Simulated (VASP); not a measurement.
Wanted: the native input for a VASP 6.6.1 run.

```
Task                   : single point
Functional             : PBE
Dispersion             : D3(BJ)
Potentials or basis    : VASP PAW PBE potentials, release 64 (B, P)
Cutoff                 : 420 eV
k mesh                 : 9 × 9 × 1
Occupations            : gaussian, width 0.05 eV
Spin                   : no spin polarisation
Dipole correction      : yes
Further INCAR settings : ALGO = Normal; EDIFF = 1e-06; NBANDS = 16; NELMDL = -8
```

The structure of BP lies in POSCAR:

```
BP
1.0
    3.2059828625      0.0000000000      0.0000000000
   -1.6029914312      2.7764626030      0.0000000000
    0.0000000000      0.0000000000     17.5000000000
B P
2 2
Direct
    0.3333333333      0.6666666667      0.2571428571
    1.2222222222     -0.2222222222      0.4960000000
    0.6666666667      0.3333333333      0.2571428571
    1.5555555556     -0.5555555556      0.4960000000
```

This cell differs from its parent crystal: layers slid over each other.

The input as run:

INCAR

```
ALGO = Normal ; DIPOL = 0.5 0.5 0.377
EDIFF = 1E-6 ; ENCUT = 420
GGA = PE ; GGA_COMPAT = F
IDIPOL = 3 ; ISIF = 2
ISMEAR = 0 ; IVDW = 12
LASPH = T ; LCHARG = F
LDIPOL = T ; LREAL = F
LWAVE = F ; NBANDS = 16
NELM = 120 ; NELMDL = -8
PREC = Accurate ; SIGMA = 0.05
```

KPOINTS

```
k-points
0
Gamma
  9 9 1
```

Potentials or basis: VASP PAW PBE potentials, release 64 (B, P).

Launch:

```sh
$ cat potpaw_PBE.64/B/POTCAR potpaw_PBE.64/P/POTCAR > POTCAR
$ mpirun -np 1 vasp_std > vasp.out
```

It gave:

```json
{"Largest force": "0.053 eV/Å", "Band gap on the k mesh": "0.52 eV", "Dispersion energy per atom": "-0.161 eV"}
```

Caveat: the cell differs from its parent crystal (layers slid over each other); semilocal functionals underestimate gaps, and a narrow one can read as zero.

Wall time 92 s on 1 thread of Intel Xeon 8481C, with other jobs on the host, peak memory 0.26 GiB.
